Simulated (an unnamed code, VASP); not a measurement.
## Hf2Si: VASP beside the unnamed code

The input INCAR:

```
SYSTEM = Hf2Si
PREC = Accurate
ENCUT = 500
EDIFF = 1E-6
ISMEAR = 1
SIGMA = 0.15
LREAL = .False.
LASPH = .True.
NELM = 120
ALGO = Normal
ISIF = 2
LWAVE = .False.
LCHARG = .True.
GGA = PS
LELF = .True.
LVHAR = .True.
NBANDS = 33
GGA_COMPAT = .False.
```

The input KPOINTS:

```
Automatic mesh
0
Gamma
  12 12 12
  0 0 0
```

The input POSCAR:

```
Hf2Si
1.0
   -3.0925596410      3.0925596410      2.5716076326
    3.0925596410     -3.0925596410      2.5716076326
    3.0925596410      3.0925596410     -2.5716076326
Hf Si
4 2
Direct
    0.8432528484      0.6567471516      0.5000000000
    0.3432528484      0.8432528484      0.1865056968
    0.1567471516      0.3432528484      0.5000000000
    0.6567471516      0.1567471516      0.8134943033
    0.7500000000      0.7500000000      0.0000000000
    0.2500000000      0.2500000000      0.0000000000
```

Input for the unnamed code:

```yaml
crystal:
  lattice:
    - [-3.092559641, 3.092559641, 2.5716076326]
    - [3.092559641, -3.092559641, 2.5716076326]
    - [3.092559641, 3.092559641, -2.5716076326]
  atoms:
    - { symbol: Hf, position: [0.8432528484, 0.6567471516, 0.5] }
    - { symbol: Hf, position: [0.3432528484, 0.8432528484, 0.1865056968] }
    - { symbol: Hf, position: [0.1567471516, 0.3432528484, 0.5] }
    - { symbol: Hf, position: [0.6567471516, 0.1567471516, 0.8134943033] }
    - { symbol: Si, position: [0.75, 0.75, 0.0] }
    - { symbol: Si, position: [0.25, 0.25, 0.0] }
basis:
  ecutwfc: 420
kpoints:
  mp_grid: { grid: [12, 12, 12] }
hamiltonian:
  xc: pbesol
scf:
  occupations: { method: cold, width: 0.05 }
output:
  forces: true
  eigenvalues: true
  stress: true
```

Alike in both runs: task single point; functional PBEsol; k mesh 12 × 12 × 12; no spin polarisation.

```csv
,VASP,unnamed code
version,VASP 6.6.1,unnamed code
potentials or method,"VASP PAW PBE potentials, release 64 (Hf_pv, Si)","scalar-relativistic, plane waves, PAW"
plane-wave cutoff (eV),500,420
occupations,"methfessel-paxton of order 1, width 0.15 eV","cold, width 0.05 eV"
valence electrons in the cell,48,112
```

VASP gave:

| Quantity | Value |
| --- | --- |
| gap on the k mesh at the Fermi level (eV) | none |
| pressure (GPa) | 18.3 |
| traceless stress, the component that is largest in VASP (GPa) | -6.78 |
| rms of the force components (eV/Å) | 0.031 |

Q: Which values does the unnamed code return?

A: gap on the k mesh at the Fermi level (eV): none; pressure (GPa): 18.3; traceless stress, the component that is largest in VASP (GPa): -6.80; rms of the force components (eV/Å): 0.023.

VASP's potentials were made for PBE, not for PBEsol. Atom by atom the forces differ by 0.008 eV/Å (rms over components). A gap of «none» marks a metal or a gap that the smearing closes. VASP's potentials hold 48 valence electrons a cell and the unnamed code's 112, so a difference there can come from the potentials and not from the codes.

Spin-orbit coupling is off throughout.

Cost of the runs:

- unnamed code: 57 s of wall time on 2 threads of an AMD EPYC (Zen 3), started by `dft run input.yaml --threads 2 --pin off --max-ram 5120MiB --backend cpu --events-out ev --progress --plain --runs-dir out`.

Each time is that of a single run on a host shared with other jobs, which can slow it. A run may also have computed things that aren't shown. The unnamed code was a development build.
